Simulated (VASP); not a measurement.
# SiO2 (P4_12_12) in VASP: single point with PBE

Aim: the single point of SiO2 with PBE.

Program: VASP 6.6.1. These are calculated values, not measurements. Logs are shortened: lines on timing, memory, paths and dates and some standing lists are left out, and cuts for length are marked.

**1. The cell of the first run**

The structure is tetragonal, space group P4_12_12 (No. 92). Conventional cell: a = 4.988 Å, b = 4.988 Å, c = 6.970 Å, α = 90.00°, β = 90.00°, γ = 90.00°. Within 2.2 Å of Si (site symmetry 2) lie 4 O at 1.63 Å. O (site symmetry 1) has 2 Si at 1.63 Å within 2.2 Å.

**2. Single point, PBE**

INCAR reads:

```
SYSTEM = SiO2
PREC = Accurate
ENCUT = 520
EDIFF = 1E-6
ISMEAR = -1
SIGMA = 0.02
LREAL = .FALSE.
LASPH = .TRUE.
NELM = 60
ALGO = Normal
ISIF = 2
LWAVE = .FALSE.
LCHARG = .FALSE.
GGA = PE
NBANDS = 44
```

KPOINTS reads:

```
regular mesh
0
G
  5 5 4
  0 0 0
```

POSCAR reads:

```
SiO2
1.0
    4.9877000000      0.0000000000      0.0000000000
    0.0000000000      4.9877000000      0.0000000000
    0.0000000000      0.0000000000      6.9697000000
Si O
4 8
Direct
    0.3033703346      0.3033703346      0.0000000000
    0.1966296654      0.8033703346      0.2500000000
    0.6966296654      0.6966296654      0.5000000000
    0.8033703346      0.1966296654      0.7500000000
    0.2375624191      0.1128706770      0.1832718655
    0.3871293230      0.7375624191      0.4332718655
    0.7624375809      0.8871293230      0.6832718655
    0.6128706770      0.2624375809      0.9332718655
    0.7375624191      0.3871293230      0.5667281345
    0.8871293230      0.7624375809      0.3167281345
    0.2624375809      0.6128706770      0.0667281345
    0.1128706770      0.2375624191      0.8167281345
```

Potentials or basis: VASP PAW PBE potentials, release 64 (Si, O).

Command:

```console
$ cat potpaw_PBE.64/Si/POTCAR potpaw_PBE.64/O/POTCAR > POTCAR
$ mpirun -np 1 vasp_std > vasp.out
```

OUTCAR:

```text
SYSTEM = SiO2
   PREC = Accurate
   ENCUT = 520
   EDIFF = 1E-6
   ISMEAR = -1
   LREAL = .FALSE.
   LASPH = .TRUE.
   NELM = 60
   ISIF = 2
   GGA = PE

 ion  position               nearest neighbor table
   1  0.303  0.303  0.000-   8 1.63  11 1.63   5 1.63  12 1.63   2 3.09   4 3.09   2 3.09   4 3.09

   2  0.197  0.803  0.250-   5 1.63  10 1.63   6 1.63  11 1.63   1 3.09   3 3.09   1 3.09   3 3.09

   3  0.697  0.697  0.500-   6 1.63   9 1.63   7 1.63  10 1.63   2 3.09   4 3.09   4 3.09   2 3.09

   4  0.803  0.197  0.750-   7 1.63  12 1.63   9 1.63   8 1.63   1 3.09   3 3.09   3 3.09   1 3.09

   5  0.238  0.113  0.183-   2 1.63   1 1.63
   6  0.387  0.738  0.433-   3 1.63   2 1.63
   7  0.762  0.887  0.683-   4 1.63   3 1.63
   8  0.613  0.262  0.933-   1 1.63   4 1.63
   9  0.738  0.387  0.567-   3 1.63   4 1.63
  10  0.887  0.762  0.317-   2 1.63   3 1.63
  11  0.262  0.613  0.067-   1 1.63   2 1.63
  12  0.113  0.238  0.817-   4 1.63   1 1.63

  LATTYP: Found a simple tetragonal cell.
 ALAT       =     4.9877000000
 C/A-ratio  =     1.3973775488

  Lattice vectors:

 A1 = (   4.9877000000,   0.0000000000,   0.0000000000)
 A2 = (   0.0000000000,   4.9877000000,   0.0000000000)
 A3 = (   0.0000000000,   0.0000000000,   6.9697000000)

Analysis of symmetry for initial positions (statically):
=====================================================================
 Subroutine PRICEL returns:
 Original cell was already a primitive cell.

 Routine SETGRP: Setting up the symmetry group for a
 simple tetragonal supercell.

 Subroutine GETGRP returns: Found  8 space group operations
 (whereof  2 operations were pure point group operations)
 out of a pool of 16 trial point group operations.

The static configuration has the point symmetry C_2 .
 The point group associated with its full space group is D_4 .

Analysis of symmetry for dynamics (positions and initial velocities):
=====================================================================
 Subroutine PRICEL returns:
 Original cell was already a primitive cell.

 Routine SETGRP: Setting up the symmetry group for a
 simple tetragonal supercell.

 Subroutine GETGRP returns: Found  8 space group operations
 (whereof  2 operations were pure point group operations)
 out of a pool of 16 trial point group operations.

The dynamic configuration has the point symmetry C_2 .
 The point group associated with its full space group is D_4 .

 Subroutine INISYM returns: Found  8 space group operations
 (whereof  2 operations are pure point group operations),
 and found     1 'primitive' translations

----------------------------------------------------------------------------------------

                                     Primitive cell

  volume of cell :     173.3863

  direct lattice vectors                    reciprocal lattice vectors
     4.987700000  0.000000000  0.000000000     0.200493213  0.000000000  0.000000000
     0.000000000  4.987700000  0.000000000     0.000000000  0.200493213  0.000000000
     0.000000000  0.000000000  6.969700000     0.000000000  0.000000000  0.143478198

  length of vectors
     4.987700000  4.987700000  6.969700000     0.200493213  0.200493213  0.143478198

  position of ions in fractional coordinates (direct lattice)
     0.303370335  0.303370335  0.000000000
     0.196629665  0.803370335  0.250000000
     0.696629665  0.696629665  0.500000000
     0.803370335  0.196629665  0.750000000
     0.237562419  0.112870677  0.183271865
     0.387129323  0.737562419  0.433271865
     0.762437581  0.887129323  0.683271865
     0.612870677  0.262437581  0.933271865
     0.737562419  0.387129323  0.566728135
     0.887129323  0.762437581  0.316728135
     0.262437581  0.612870677  0.066728135
     0.112870677  0.237562419  0.816728135

  ion indices of the primitive-cell ions
   primitive index   ion index
                 1           1
                 2           2
                 3           3
                 4           4
                 5           5
                 6           6
                 7           7
                 8           8
                 9           9
                10          10
                11          11
                12          12

----------------------------------------------------------------------------------------

 KPOINTS: regular mesh

Automatic generation of k-mesh.
 Grid dimensions read from file:
 generate k-points for:    5    5    4

 Generating k-lattice:

  Cartesian coordinates                     Fractional coordinates (reciprocal lattice)
     0.040098643  0.000000000  0.000000000     0.200000000  0.000000000  0.000000000
     0.000000000  0.040098643  0.000000000     0.000000000  0.200000000  0.000000000
     0.000000000  0.000000000  0.035869550     0.000000000  0.000000000  0.250000000

  Length of vectors
     0.040098643  0.040098643  0.035869550

  Shift w.r.t. Gamma in fractional coordinates (k-lattice)
     0.000000000  0.000000000  0.000000000

 Subroutine IBZKPT returns following result:
 ===========================================

 Found     18 irreducible k-points:

 Following reciprocal coordinates:
            Coordinates               Weight
  0.000000  0.000000  0.000000      1.000000
  0.200000  0.000000  0.000000      4.000000
  0.400000  0.000000  0.000000      4.000000
  0.200000  0.200000  0.000000      4.000000
  0.400000  0.200000  0.000000      8.000000
  0.400000  0.400000  0.000000      4.000000
[... 10 lines left out ...]
  0.400000  0.200000  0.500000      8.000000
  0.400000  0.400000  0.500000      4.000000
   k-points           NKPTS =     18   k-points in BZ     NKDIM =     18   number of bands    NBANDS=     44
   number of dos      NEDOS =    301   number of ions     NIONS =     12
   total plane-waves  NPLWV =  86400
   dimension x,y,z NGX =    40 NGY =   40 NGZ =   54
   dimension x,y,z NGXF=    80 NGYF=   80 NGZF=  108
   ions per type =               4   8
   NGX,Y,Z   is equivalent  to a cutoff of  13.33, 13.33, 12.88 a.u.
   NGXF,Y,Z  is equivalent  to a cutoff of  26.66, 26.66, 25.76 a.u.
 SYSTEM =  SiO2
   PREC   = accura    normal or accurate (medium, high low for compatibility)
   ISTART =      0    job   : 0-new  1-cont  2-samecut
   ICHARG =      2    charge: 1-file 2-atom 10-const
   ISPIN  =      1    spin polarized calculation?
   LNONCOLLINEAR =      F non collinear calculations
   LSORBIT =      F    spin-orbit coupling
   LASPH  =      T    aspherical Exc in radial PAW
   ENCUT  =  520.0 eV  38.22 Ry    6.18 a.u.   9.27  9.27 12.96*2*pi/ulx,y,z
   NELM   =     60;   NELMIN=  2; NELMDL= -5     # of ELM steps
   EDIFF  = 0.1E-05   stopping-criterion for ELM
   LREAL  =      F    real-space projection
   EDIFFG = 0.1E-04   stopping-criterion for IOM
   NSW    =      0    number of steps for IOM
   IBRION =     -1    ionic relax: 0-MD 1-quasi-New 2-CG
   NFREE  =      0    steps in history (QN), initial steepest desc. (CG)
   ISIF   =      2    stress and relaxation
   ISYM   =      2    0-nonsym 1-usesym 2-fastsym
   POTIM  = 0.5000    time-step for ionic-motion
   TEBEG  =    0.0;   TEEND  =   0.0 temperature during run
   PSTRESS=    0.0 pullay stress
   NELECT =      64.0000    total number of electrons
   NUPDOWN=      -1.0000    fix difference up-down
   EMIN   =  10.00;   EMAX   =-10.00  energy-range for DOS
   EFERMI =   0.00;   METHOD = LEGACY
   ISMEAR =    -1;   SIGMA  =   0.02  broadening in eV -4-tet -1-fermi 0-gaus
   EFERMI_NEDOS =   21; number of points for ismear=-14 and -15
   IALGO  =     38    algorithm
   IMIX   =      4    mixing-type and parameters
     AMIX     =   0.40;   BMIX     =  1.00
     AMIX_MAG =   1.60;   BMIX_MAG =  1.00
  volume/ion in A,a.u.               =      14.45        97.51
  Fermi-wavevector in a.u.,A,eV,Ry     =   1.174347  2.219195 18.763682  1.379092
  Thomas-Fermi vector in A             =   2.310746
   LORBIT       =      0    0 simple, 1 ext, 2 COOP (PROOUT), +10 PAW based schemes
   GGA     = PE    functional components
   LHFCALC =     F    Hartree Fock is set to
   AEXX    =    0.0000 exact exchange contribution
   IVDW    =     0    specifies the selected vdW correction
   LEPSILON=     F    determine dielectric tensor
   LRPA    =     F    only Hartree local field effects (RPA)
 non-spin polarized calculation
  energy-cutoff  :      520.00
  volume of cell :      173.39
 maximum number of plane-waves:      4702
 NGX is ok and might be reduce to    40

 number of electron      63.9999990 magnetization

 Free energy of the ion-electron system (eV)
  ---------------------------------------------------
  ext. energy  EPLUGINS =         0.00000000
  ---------------------------------------------------
  free energy    TOTEN  =       -94.90564734 eV

  energy without entropy =      -94.90564734  energy(sigma->0) =      -94.90564734

 E-fermi :   0.5228     XC(G=0):  -8.4182

 val. band max:        0.0649643028   @ k =   0.0000   0.0000   0.0000
 cond. band min:       5.6712170461   @ k =   0.0000   0.0000   0.0000
 fundamental gap:      5.6062527433
 Fermi energy:         0.5228282147

 k-point     1 :       0.0000    0.0000    0.0000
  band No.  band energies     occupation
      1     -19.2817      2.00000
      2     -18.4011      2.00000
      3     -18.4011      2.00000
      4     -17.2787      2.00000
      5     -17.2112      2.00000
      6     -17.2109      2.00000
[... 36 lines left out ...]
     43      11.3029      0.00000
     44      11.6896      0.00000

 k-point     2 :       0.2000    0.0000    0.0000
  band No.  band energies     occupation
      1     -19.1999      2.00000
      2     -18.4815      2.00000
      3     -18.3043      2.00000
      4     -17.3414      2.00000
      5     -17.2832      2.00000
      6     -17.2364      2.00000
[... 744 lines left out ...]
 k-point    18 :       0.4000    0.4000    0.5000
  band No.  band energies     occupation
      1     -18.5721      2.00000
      2     -18.5721      2.00000
      3     -18.1380      2.00000
      4     -18.1380      2.00000
      5     -17.2826      2.00000
      6     -17.2826      2.00000
[... 36 lines left out ...]
     43      10.6543      0.00000
     44      10.6543      0.00000

------------------------ aborting loop because EDIFF is reached ----------------------------------------

  FORCE on cell =-STRESS in cart. coord.  units (eV):
  Direction    XX          YY          ZZ          XY          YZ          ZX
  --------------------------------------------------------------------------------------
  -------------------------------------------------------------------------------------
  Total        1.3977448      1.3977448      0.8824984      0.0000000      0.0000000      0.0000000
  in kB       12.9158718     12.9158718      8.1547334      0.0000000      0.0000000      0.0000000
  external PRESSURE =      11.3288257 kB  Pullay stress =       0.0000000 kB

 VOLUME and BASIS-vectors are now :
 -----------------------------------------------------------------------------
  energy-cutoff  :      520.00
  volume of cell :      173.39
      direct lattice vectors                 reciprocal lattice vectors
     4.987700000  0.000000000  0.000000000     0.200493213  0.000000000  0.000000000
     0.000000000  4.987700000  0.000000000     0.000000000  0.200493213  0.000000000
     0.000000000  0.000000000  6.969700000     0.000000000  0.000000000  0.143478198

 POSITION                                       TOTAL-FORCE (eV/Angst)
 -----------------------------------------------------------------------------------
      1.51312      1.51312      0.00000         0.019376      0.019376      0.000000
      0.98073      4.00697      1.74242        -0.019376      0.019376      0.000000
      3.47458      3.47458      3.48485        -0.019376     -0.019376      0.000000
      4.00697      0.98073      5.22727         0.019376     -0.019376     -0.000000
      1.18489      0.56297      1.27735        -0.000724     -0.001534     -0.002186
      1.93088      3.67874      3.01977         0.001534     -0.000724     -0.002186
      3.80281      4.42473      4.76220         0.000724      0.001534     -0.002186
      3.05682      1.30896      6.50462        -0.001534      0.000724     -0.002186
      3.67874      1.93088      3.94993        -0.000724      0.001534      0.002186
      4.42473      3.80281      2.20750         0.001534      0.000724      0.002186
      1.30896      3.05682      0.46508         0.000724     -0.001534      0.002186
      0.56297      1.18489      5.69235        -0.001534     -0.000724      0.002186
 -----------------------------------------------------------------------------------
    total drift:                               -0.000000      0.000000      0.000000

  FREE ENERGIE OF THE ION-ELECTRON SYSTEM (eV)
  ---------------------------------------------------
  free  energy   TOTEN  =       -94.9056473374 eV

  energy  without entropy=      -94.9056473374  energy(sigma->0) =      -94.90564734
```

Wall time 2.2 min (1 thread of Intel Xeon Platinum 8488C (Sapphire Rapids), shared host); peak memory 0.29 GiB.

What came out:

* Free energy: -94.9056 eV
* Pressure: 1.1 GPa
* Largest force: 0.027 eV/Å
* Band gap on the k mesh: 5.61 eV

Forces on the atoms (eV/Å):
```
Si   0.019  0.019  0.000
Si  -0.019  0.019  0.000
Si  -0.019 -0.019  0.000
Si   0.019 -0.019  0.000
O   -0.001 -0.002 -0.002
O    0.002 -0.001 -0.002
O    0.001  0.002 -0.002
O   -0.002  0.001 -0.002
O   -0.001  0.002  0.002
O    0.002  0.001  0.002
O    0.001 -0.002  0.002
O   -0.002 -0.001  0.002
```

Stress tensor (GPa, compression positive):
```
1.29 0.00 0.00
0.00 1.29 0.00
0.00 0.00 0.82
```

A k mesh can miss the band edges.
